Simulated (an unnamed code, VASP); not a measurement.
AlRu in VASP and in the unnamed code

```
Al Ru
1.0
     3.00389    0.00000    0.00000
     0.00000    3.00389    0.00000
     0.00000    0.00000    6.00778
Al Ru
2 2
Direct
  0.00000 0.00000 0.99750
  0.00000 0.00000 0.50250
  0.50000 0.50000 0.25000
  0.50000 0.50000 0.75000
```

Change from the starting cell: mode 4 frozen in at -0.000 Å and mode 12 at -0.015 Å (largest displacements).

Alike in both runs: task single point; functional PBE; k mesh 14 × 14 × 8; occupations gaussian, width 0.15 eV; no spin polarisation.

|  | VASP | unnamed code |
| --- | --- | --- |
| version | VASP 6.6.1 | unnamed code |
| potentials or method | VASP PAW PBE potentials, release 64 (Al, Ru_pv) | scalar-relativistic, plane waves, PAW |
| plane-wave cutoff (eV) | 520 | 420 |
| valence electrons in the cell | 34 | 38 |

```csv
,VASP,unnamed code,unnamed code less VASP
gap on the k mesh at the Fermi level (eV),none,none,-
pressure (GPa),0.1,0.1,0.00
"traceless stress, the component that is largest in VASP (GPa)",-0.13,-0.13,-0.001
rms of the force components (eV/Å),0.066,0.066,-0.0003
```

Atom by atom the forces differ by 0.000 eV/Å (rms over components). A gap of «none» marks a metal or a gap that the smearing closes. VASP's potentials hold 34 valence electrons a cell and the unnamed code's 38, so a difference there can come from the potentials and not from the codes.

Time and hardware:

|  | VASP | unnamed code |
| --- | --- | --- |
| wall time | not given | 2.6 s |
| run on | 1 core | 2 threads |
| processor | AMD EPYC 9R45 (Zen 5) | AMD EPYC 9R45 (Zen 5) |
| launch command | `mpirun -np 1 vasp_std > vasp.out` | `dft run input.yaml --threads 2 --pin off --max-ram 4096MiB --backend cpu --events-out ev --progress --plain --runs-dir out` |

Each time is that of a single run on a shared host, so it is rough. A run may also have computed things that aren't shown. The unnamed code was a development build. These times show the scale of the cost.
